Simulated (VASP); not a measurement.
# BeCdO2 (Imma) in VASP: single point with PBE

Aim: the single point of BeCdO2 with PBE.

Everything below comes from runs of VASP 6.6.1. Logs are shortened: lines on timing, memory, paths and dates and some standing lists are left out, and cuts for length are marked.

## Step 1: The cell of the first run

The typed cell holds 8 atoms: a = 5.071 Å, b = 5.071 Å, c = 5.071 Å, α = 123.36°, β = 123.28°, γ = 84.34°.

The cell was generated, and may not be a known phase.

## Step 2: Single point, PBE

Input file INCAR:

```
  PREC = Accurate
  ENCUT = 600
  EDIFF = 1E-6
  ISMEAR = 0
  SIGMA = 0.15
  LREAL = False
  LASPH = True
  NELM = 120
  ALGO = Normal
  ISIF = 2
  LWAVE = False
  LCHARG = False
  GGA = PE
  NBANDS = 36
  GGA_COMPAT = False
```

Input file KPOINTS:

```
Automatic mesh
0
Gamma
  4 4 4
```

Input file POSCAR:

```
BeCdO2
1.0
   -2.4055346809      2.4088419718      3.7582474127
    2.4055346809     -2.4088419718      3.7582474127
    2.4055346809      2.4088419718     -3.7582474127
Be Cd O
2 2 4
Direct
    0.3750713220      0.1250713220      0.2500000000
    0.6249286780      0.8749286780      0.7500000000
    0.1250016495      0.3750016495      0.7500000000
    0.8749983505      0.6249983505      0.2500000000
    0.1702874927      0.9202874927      0.2500000000
    0.5798299825      0.3298299825      0.2500000000
    0.4201700175      0.6701700175      0.7500000000
    0.8297125073      0.0797125073      0.7500000000
```

Potentials or basis: VASP PAW PBE potentials, release 64 (Be, Cd, O).

On the command line:

```bash
$ cat potpaw_PBE.64/Be/POTCAR potpaw_PBE.64/Cd/POTCAR potpaw_PBE.64/O/POTCAR > POTCAR
$ mpirun -np 1 vasp_std > vasp.out
```

OUTCAR:

```text
PREC = Accurate
   ENCUT = 600
   EDIFF = 1E-6
   ISMEAR = 0
   LREAL = False
   LASPH = True
   NELM = 120
   ISIF = 2
   GGA = PE

 ion  position               nearest neighbor table
   1  0.375  0.125  0.250-   6 1.54   5 1.54   3 3.05   3 3.05   3 3.05   3 3.05
   2  0.625  0.875  0.750-   7 1.54   8 1.54   4 3.05   4 3.05   4 3.05   4 3.05
   3  0.125  0.375  0.750-   7 2.22   8 2.22   5 2.43   5 2.43   6 2.43   6 2.43   4 3.05   4 3.05
                             1 3.05   1 3.05   1 3.05   1 3.05   4 3.06   4 3.06
   4  0.875  0.625  0.250-   6 2.22   5 2.22   8 2.43   8 2.43   7 2.43   7 2.43   3 3.05   3 3.05
                             2 3.05   2 3.05   2 3.05   2 3.05   3 3.06   3 3.06
   5  0.170  0.920  0.250-   1 1.54   4 2.22   3 2.43   3 2.43
   6  0.580  0.330  0.250-   1 1.54   4 2.22   3 2.43   3 2.43
   7  0.420  0.670  0.750-   2 1.54   3 2.22   4 2.43   4 2.43
   8  0.830  0.080  0.750-   2 1.54   3 2.22   4 2.43   4 2.43

  LATTYP: Found a body centered orthorhombic cell.
 ALAT       =     4.8110693618
 B/A-ratio  =     1.0013748673
 C/A-ratio  =     1.5623334981

  Lattice vectors:

 A1 = (  -2.4055346809,   2.4088419718,   3.7582474127)
 A2 = (   2.4055346809,  -2.4088419718,   3.7582474127)
 A3 = (   2.4055346809,   2.4088419718,  -3.7582474127)

Analysis of symmetry for initial positions (statically):
=====================================================================
 Subroutine PRICEL returns:
 Original cell was already a primitive cell.

 Routine SETGRP: Setting up the symmetry group for a
 body centered orthorhombic supercell.

 Subroutine GETGRP returns: Found  8 space group operations
 (whereof  4 operations were pure point group operations)
 out of a pool of  8 trial point group operations.

The static configuration has the point symmetry C_2h.
 The point group associated with its full space group is D_2h.

Analysis of symmetry for dynamics (positions and initial velocities):
=====================================================================
 Subroutine PRICEL returns:
 Original cell was already a primitive cell.

 Routine SETGRP: Setting up the symmetry group for a
 body centered orthorhombic supercell.

 Subroutine GETGRP returns: Found  8 space group operations
 (whereof  4 operations were pure point group operations)
 out of a pool of  8 trial point group operations.

The dynamic configuration has the point symmetry C_2h.
 The point group associated with its full space group is D_2h.

 Subroutine INISYM returns: Found  8 space group operations
 (whereof  4 operations are pure point group operations),
 and found     1 'primitive' translations

----------------------------------------------------------------------------------------

                                     Primitive cell

  volume of cell :      87.1095

  direct lattice vectors                    reciprocal lattice vectors
    -2.405534681  2.408841972  3.758247413     0.000000000  0.207568618  0.133040736
     2.405534681 -2.408841972  3.758247413     0.207853998  0.000000000  0.133040736
     2.405534681  2.408841972 -3.758247413     0.207853998  0.207568618  0.000000000

  length of vectors
     5.070852035  5.070852035  5.070852035     0.246545267  0.246785578  0.293748218

  position of ions in fractional coordinates (direct lattice)
     0.375071322  0.125071322  0.250000000
     0.624928678  0.874928678  0.750000000
     0.125001649  0.375001649  0.750000000
     0.874998351  0.624998351  0.250000000
     0.170287493  0.920287493  0.250000000
     0.579829983  0.329829983  0.250000000
     0.420170017  0.670170017  0.750000000
     0.829712507  0.079712507  0.750000000

  ion indices of the primitive-cell ions
   primitive index   ion index
                 1           1
                 2           2
                 3           3
                 4           4
                 5           5
                 6           6
                 7           7
                 8           8

----------------------------------------------------------------------------------------

 KPOINTS: Automatic mesh

Automatic generation of k-mesh.
 Grid dimensions read from file:
 generate k-points for:    4    4    4

 Generating k-lattice:

  Cartesian coordinates                     Fractional coordinates (reciprocal lattice)
     0.000000000  0.051892155  0.033260184     0.250000000  0.000000000  0.000000000
     0.051963499  0.000000000  0.033260184    -0.000000000  0.250000000  0.000000000
     0.051963499  0.051892155  0.000000000    -0.000000000  0.000000000  0.250000000

  Length of vectors
     0.061636317  0.061696395  0.073437055

  Shift w.r.t. Gamma in fractional coordinates (k-lattice)
     0.000000000  0.000000000  0.000000000

 Subroutine IBZKPT returns following result:
 ===========================================

 Found     18 irreducible k-points:

 Following reciprocal coordinates:
            Coordinates               Weight
  0.000000  0.000000  0.000000      1.000000
  0.250000 -0.000000  0.000000      4.000000
  0.500000 -0.000000  0.000000      2.000000
 -0.000000  0.250000  0.000000      4.000000
  0.250000  0.250000  0.000000      8.000000
  0.500000  0.250000  0.000000      8.000000
[... 10 lines left out ...]
 -0.250000 -0.250000  0.250000      2.000000
  0.500000  0.500000  0.500000      1.000000
   k-points           NKPTS =     18   k-points in BZ     NKDIM =     18   number of bands    NBANDS=     36
   number of dos      NEDOS =    301   number of ions     NIONS =      8
   total plane-waves  NPLWV =  74088
   dimension x,y,z NGX =    42 NGY =   42 NGZ =   42
   dimension x,y,z NGXF=    84 NGYF=   84 NGZF=   84
   ions per type =               2   2   4
   NGX,Y,Z   is equivalent  to a cutoff of  13.77, 13.77, 13.77 a.u.
   NGXF,Y,Z  is equivalent  to a cutoff of  27.54, 27.54, 27.54 a.u.
 SYSTEM =  unknown system
   PREC   = accura    normal or accurate (medium, high low for compatibility)
   ISTART =      0    job   : 0-new  1-cont  2-samecut
   ICHARG =      2    charge: 1-file 2-atom 10-const
   ISPIN  =      1    spin polarized calculation?
   LNONCOLLINEAR =      F non collinear calculations
   LSORBIT =      F    spin-orbit coupling
   LASPH  =      T    aspherical Exc in radial PAW
   ENCUT  =  600.0 eV  44.10 Ry    6.64 a.u.  10.13 10.13 10.13*2*pi/ulx,y,z
   NELM   =    120;   NELMIN=  2; NELMDL= -5     # of ELM steps
   EDIFF  = 0.1E-05   stopping-criterion for ELM
   LREAL  =      F    real-space projection
   EDIFFG = 0.1E-04   stopping-criterion for IOM
   NSW    =      0    number of steps for IOM
   IBRION =     -1    ionic relax: 0-MD 1-quasi-New 2-CG
   NFREE  =      0    steps in history (QN), initial steepest desc. (CG)
   ISIF   =      2    stress and relaxation
   ISYM   =      2    0-nonsym 1-usesym 2-fastsym
   POTIM  = 0.5000    time-step for ionic-motion
   TEBEG  =    0.0;   TEEND  =   0.0 temperature during run
   PSTRESS=    0.0 pullay stress
   NELECT =      52.0000    total number of electrons
   NUPDOWN=      -1.0000    fix difference up-down
   EMIN   =  10.00;   EMAX   =-10.00  energy-range for DOS
   EFERMI =   0.00;   METHOD = LEGACY
   ISMEAR =     0;   SIGMA  =   0.15  broadening in eV -4-tet -1-fermi 0-gaus
   EFERMI_NEDOS =   21; number of points for ismear=-14 and -15
   IALGO  =     38    algorithm
   IMIX   =      4    mixing-type and parameters
     AMIX     =   0.40;   BMIX     =  1.00
     AMIX_MAG =   1.60;   BMIX_MAG =  1.00
  volume/ion in A,a.u.               =      10.89        73.48
  Fermi-wavevector in a.u.,A,eV,Ry     =   1.378439  2.604872 25.852345  1.900094
  Thomas-Fermi vector in A             =   2.503500
   LORBIT       =      0    0 simple, 1 ext, 2 COOP (PROOUT), +10 PAW based schemes
   GGA     = PE    functional components
   LHFCALC =     F    Hartree Fock is set to
   AEXX    =    0.0000 exact exchange contribution
   IVDW    =     0    specifies the selected vdW correction
   LEPSILON=     F    determine dielectric tensor
   LRPA    =     F    only Hartree local field effects (RPA)
 non-spin polarized calculation
 Gauss-broadening in eV      SIGMA  =   0.15
  energy-cutoff  :      600.00
  volume of cell :       87.11
 maximum number of plane-waves:      2956
 NGX is ok and might be reduce to    42
   NGX = 21   NGY = 21   NGZ = 21

 number of electron      51.9999993 magnetization

 Free energy of the ion-electron system (eV)
  ---------------------------------------------------
  ext. energy  EPLUGINS =         0.00000000
  ---------------------------------------------------
  free energy    TOTEN  =       -40.20694630 eV

  energy without entropy =      -40.20694630  energy(sigma->0) =      -40.20694630

 E-fermi :   2.8850     XC(G=0): -11.0755

 val. band max:        2.2490461858   @ k =   0.5000  -0.0000   0.0000
 cond. band min:       3.4856034596   @ k =   0.0000   0.0000   0.0000
 fundamental gap:      1.2365572738
 Fermi energy:         2.8849667972

 k-point     1 :       0.0000    0.0000    0.0000
  band No.  band energies     occupation
      1     -15.4657      2.00000
      2     -14.6362      2.00000
      3     -14.4057      2.00000
      4     -14.0043      2.00000
      5      -5.0008      2.00000
      6      -4.8794      2.00000
[... 28 lines left out ...]
     35      11.9889      0.00000
     36      12.7482      0.00000

 k-point     2 :       0.2500   -0.0000    0.0000
  band No.  band energies     occupation
      1     -15.2881      2.00000
      2     -14.6841      2.00000
      3     -14.4627      2.00000
      4     -14.0474      2.00000
      5      -5.1039      2.00000
      6      -4.9741      2.00000
[... 28 lines left out ...]
     35      12.1154      0.00000
     36      12.4471      0.00000
[... 583 lines left out ...]
     35      12.4693      0.00000
     36      13.1191      0.00000

 k-point    18 :       0.5000    0.5000    0.5000
  band No.  band energies     occupation
      1     -14.9869      2.00000
      2     -14.9856      2.00000
      3     -14.2940      2.00000
      4     -14.2878      2.00000
      5      -4.8809      2.00000
      6      -4.8788      2.00000
[... 28 lines left out ...]
     35      13.2974      0.00000
     36      13.3115      0.00000

------------------------ aborting loop because EDIFF is reached ----------------------------------------

  FORCE on cell =-STRESS in cart. coord.  units (eV):
  Direction    XX          YY          ZZ          XY          YZ          ZX
  --------------------------------------------------------------------------------------
  -------------------------------------------------------------------------------------
  Total        0.6324710      0.5934993      0.7257394      0.0000000      0.0000000      0.0000000
  in kB       11.6328441     10.9160504     13.3483002      0.0000000      0.0000000      0.0000000
  external PRESSURE =      11.9657316 kB  Pullay stress =       0.0000000 kB

 VOLUME and BASIS-vectors are now :
 -----------------------------------------------------------------------------
  energy-cutoff  :      600.00
  volume of cell :       87.11
      direct lattice vectors                 reciprocal lattice vectors
    -2.405534681  2.408841972  3.758247413     0.000000000  0.207568618  0.133040736
     2.405534681 -2.408841972  3.758247413     0.207853998  0.000000000  0.133040736
     2.405534681  2.408841972 -3.758247413     0.207853998  0.207568618  0.000000000

 POSITION                                       TOTAL-FORCE (eV/Angst)
 -----------------------------------------------------------------------------------
      0.00000      1.20442      0.94010        -0.000000     -0.000000      0.000255
      2.40553      1.20442      2.81815        -0.000000     -0.000000     -0.000255
      2.40553      1.20442     -0.93955        -0.000000     -0.000000     -0.000671
     -0.00000      1.20442      4.69780        -0.000000     -0.000000      0.000671
      2.40553     -1.20442      3.15909         0.000000     -0.000000      0.079487
      0.00000      1.20442      2.47917         0.000000      0.000000     -0.082484
      2.40553      1.20442      1.27908        -0.000000     -0.000000      0.082484
     -0.00000      3.61326      0.59916         0.000000      0.000000     -0.079487
 -----------------------------------------------------------------------------------
    total drift:                                0.000000      0.000000     -0.000000

  FREE ENERGIE OF THE ION-ELECTRON SYSTEM (eV)
  ---------------------------------------------------
  free  energy   TOTEN  =       -40.2069462989 eV

  energy  without entropy=      -40.2069462986  energy(sigma->0) =      -40.20694630
```

It took 1.7 min on 1 thread of Intel Xeon 8481C, shared host; peak memory 0.28 GiB.

What came out:

```yaml
Free_energy: -40.2069 eV
Pressure: 1.2 GPa
Largest_force: 0.082 eV/Å
Band_gap_on_the_k_mesh: 1.24 eV (least direct gap 1.27 eV)
```

Forces in eV/Å, atoms in the order of the input:
```
Be   0.000  0.000  0.000
Be   0.000  0.000  0.000
Cd   0.000  0.000 -0.001
Cd   0.000  0.000  0.001
O    0.000  0.000  0.079
O    0.000  0.000 -0.082
O    0.000  0.000  0.082
O    0.000  0.000 -0.079
```

Levels at points of the mesh, in eV from the valence-band top:
```tsv
k point	band 23	band 24	band 25	band 26	band 27	band 28	band 29	band 30
(0.00, 0.00, 0.00)	-2.37	-2.36	-0.04	-0.04	1.24	5.77	8.24	8.26
(0.50, 0.00, 0.00)	-1.56	-0.91	-0.85	0.00	4.19	4.59	7.15	7.92
(0.00, 0.50, 0.00)	-1.56	-0.90	-0.84	0.00	4.20	4.58	7.16	7.91
(0.50, 0.50, 0.00)	-0.55	-0.55	-0.43	-0.43	5.40	5.40	5.45	5.45
(0.50, 0.50, 0.50)	-1.49	-1.49	-0.15	-0.15	3.67	3.68	8.29	8.29
```

A k mesh can miss the band edges.
